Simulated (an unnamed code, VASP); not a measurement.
# Y4I in VASP and in the unnamed code

```
Y I
1.0
    -2.52037    2.52037    4.80137
     2.52037   -2.52037    4.80137
     2.52037    2.52037   -4.80137
Y I
4 1
Direct
  0.75561 0.75561 0.00000
  0.50000 0.00000 0.50000
  0.00000 0.50000 0.50000
  0.24439 0.24439 0.00000
  0.00000 0.00000 0.00000
```

Change from the starting cell: species swapped into the SnF4 type (I4/mmm, No. 139).

Alike in both runs: task relaxation of cell and atoms; functional PBE; k mesh 6 × 6 × 6; occupations gaussian, width 0.1 eV; no spin polarisation.

|  | VASP | unnamed code |
| --- | --- | --- |
| version | VASP 6.6.1 | unnamed code |
| potentials or method | VASP PAW PBE potentials, release 64 (Y_sv, I) | scalar-relativistic, plane waves, PAW |
| plane-wave cutoff (eV) | 600 | 420 |
| valence electrons in the cell | 51 | 61 |

The unnamed code gave:

```
gap on the k mesh at the Fermi level, each at its own relaxed structure (eV)  : none
relaxed volume (Å³/atom)                                                      : 34.12
relaxed length of the cell vector where the two differ most in proportion (Å) : 6.378
```

Q: What did VASP give for the same quantities?

A: gap on the k mesh at the Fermi level, each at its own relaxed structure (eV): none; relaxed volume (Å³/atom): 33.94; relaxed length of the cell vector where the two differ most in proportion (Å): 6.366.

A gap of «none» marks a metal or a gap that the smearing closes. VASP's potentials hold 51 valence electrons a cell and the unnamed code's 61, so a difference there can come from the potentials and not from the codes.

Spin-orbit coupling is off throughout. Noted on VASP's run: the volume moved by over 15 %.

Run times:

- unnamed code: 211 s of wall time on 1 thread of an Intel Xeon at 2.5 GHz (Skylake/Cascade Lake), started by `dft run input.yaml --threads 1 --pin off --max-ram 2560MiB --backend cpu --events-out ev --progress --plain --runs-dir out`.

Each time is that of a single run on a host shared with other jobs, which can slow it. The unnamed code's time covers its whole relaxation, of 10 steps. The unnamed code was a development build. These times show the scale of the cost.
